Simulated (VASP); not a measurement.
Write the native input for VASP 6.6.1 that does the following.

| Property | Result |
| --- | --- |
| Task | single point |
| Functional | LDA |
| Potentials or basis | VASP PAW LDA potentials, release 64 (I) |
| Cutoff | 520 eV |
| k mesh | 7 × 7 × 3 |
| Occupations | fermi-dirac, width 0.05 eV |
| Spin | no spin polarisation |
| Dipole correction | no |
| Further INCAR settings | ALGO = Normal; EDIFF = 1e-06; NBANDS = 22 |

The structure of I lies in POSCAR:

```
I
1.0
    3.5696043893     -2.1678929355      0.0000000000
    3.5696043893      2.1678929355      0.0000000000
    0.0000000000      0.0000000000      9.5096514672
I
4
Direct
    0.6792475340      0.3207524660      0.3769802740
    0.1792475340      0.8207524660      0.1230197260
    0.3207524660      0.6792475340      0.6230197260
    0.8207524660      0.1792475340      0.8769802740
```

These files were run (other wordings do the same):

INCAR

```
SYSTEM = I
ALGO = Normal
EDIFF = 1E-6
ENCUT = 520
GGA = CA
ISIF = 2
ISMEAR = -1
LASPH = .True.
LCHARG = .False.
LREAL = .False.
LWAVE = .False.
NBANDS = 22
NELM = 100
PREC = Accurate
SIGMA = 0.05
```

KPOINTS

```
k-points
0
Gamma
  7 7 3
  0 0 0
```

Potentials or basis: VASP PAW LDA potentials, release 64 (I).

Command:

```bash
$ cat potpaw_LDA.64/I/POTCAR > POTCAR
$ mpirun -np 1 vasp_std > vasp.out
```

It gave:

| Item | Value |
| --- | --- |
| Pressure | 0.0 GPa |
| Band gap on the k mesh | 0.71 eV (least direct gap 1.08 eV) |

Caveat: spin-orbit coupling is left out, which moves the levels of the heavy elements.

It took 40 s on 1 thread of Intel(R) Xeon(R) 6975P-C (Granite Rapids), on a shared host, peak memory 0.24 GiB.
